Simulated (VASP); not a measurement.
SiSeS: single point with PBE+D3(BJ)

SiSeS, a slab with vacuum:

```
Si S Se
1.0
     3.30100    0.00000    0.00000
    -1.65050    2.85875    0.00000
     0.00000    0.00000   23.62243
Si S Se
2 2 2
Cartesian
  0.0000 0.0000 6.1375
  1.6505 2.8587 12.0687
  0.0000 1.9058 7.5612
  1.6505 0.9529 13.4924
  0.0000 1.9058 4.5000
  1.6505 0.9529 10.4312
```

This cell differs from its parent crystal: layers slid over each other.

```
Program             : VASP 6.6.1
Task                : single point
Functional          : PBE
Dispersion          : D3(BJ)
Potentials or basis : VASP PAW PBE potentials, release 64 (Si, S, Se)
Cutoff              : 400 eV
k mesh              : 12 × 12 × 1
Occupations         : gaussian, width 0.1 eV
Spin                : no spin polarisation
```

```json
{
 "Largest force": "0.208 eV/Å",
 "Band gap on the k mesh": "zero (bands 16 and 17 overlap by 0.69 eV)",
 "Dispersion energy per atom": "-0.318 eV"
}
```

Forces in eV/Å, atoms in the order of the input:
```
Si   0.000  0.000 -0.149
Si   0.000  0.000 -0.139
S    0.000  0.000 -0.030
S    0.000  0.000 -0.083
Se   0.000  0.000  0.194
Se   0.000  0.000  0.208
```

Levels at points of the mesh, in eV from the Fermi level:
| k point | band 12 | band 13 | band 14 | band 15 | band 16 | band 17 | band 18 | band 19 | band 20 | band 21 |
| --- | --- | --- | --- | --- | --- | --- | --- | --- | --- | --- |
| (0.00, 0.00, 0.00) | -1.70 | 0.32 | 0.32 | 0.40 | 0.40 | 1.22 | 1.80 | 3.50 | 3.50 | 3.58 |
| (0.50, 0.00, 0.00) | -3.48 | -1.58 | -1.37 | -1.36 | -1.18 | -0.28 | -0.13 | 1.08 | 1.39 | 3.56 |

It took 2.4 min on 1 thread of Intel Xeon 8481C (shared host), peak memory 0.31 GiB.

Caveat: the cell differs from its parent crystal (layers slid over each other).
